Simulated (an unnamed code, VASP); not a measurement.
CaSc2N2: VASP beside the unnamed code

```
Ca Sc N
1.0
     6.45807    0.00000    0.00000
     0.00000    6.45807    0.00000
     0.00000    0.00000    3.25757
Ca Sc N
2 4 4
Cartesian
  0.0000 0.0000 0.0000
  3.2290 3.2290 0.0000
  1.0248 4.2538 1.6288
  2.2043 1.0248 1.6288
  5.4333 2.2043 1.6288
  4.2538 5.4333 1.6288
  2.1728 5.4018 0.0000
  1.0563 2.1728 0.0000
  4.2853 1.0563 0.0000
  5.4018 4.2853 0.0000
```

Alike in both runs: functional PBE; k mesh 6 × 6 × 12; occupations gaussian, width 0.1 eV; no spin polarisation.

The unnamed code relaxed the structure, and its values are those at the end. VASP's run is a single point on that final structure, the one shown.

|  | VASP | unnamed code |
| --- | --- | --- |
| version | VASP 6.6.1 | unnamed code |
| potentials or method | VASP PAW PBE potentials, release 64 (Ca_sv, Sc_sv, N) | scalar-relativistic, plane waves, PAW |
| plane-wave cutoff (eV) | 520 | 420 |
| valence electrons in the cell | 84 | 84 |

The unnamed code gave:

| Item | Value |
| --- | --- |
| gap on the k mesh at the Fermi level (eV) | none |
| pressure (GPa) | 0.0 |
| rms of the force components (eV/Å) | 0.004 |

Task: What did VASP give for the same quantities?

Result: gap on the k mesh at the Fermi level (eV): none; pressure (GPa): 0.5; rms of the force components (eV/Å): 0.012.

A gap of «none» marks a metal or a gap that the smearing closes.

Time and hardware:

- unnamed code: 255 s of wall time on 1 thread of an Arm Neoverse N1, started by `dft run input.yaml --threads 1 --pin off --max-ram 2560MiB --backend cpu --events-out ev --progress --plain --runs-dir out`.

Each run was timed once on a host shared with other jobs, which can slow it. The unnamed code's time covers its whole relaxation, of 4 steps. The unnamed code was a development build.
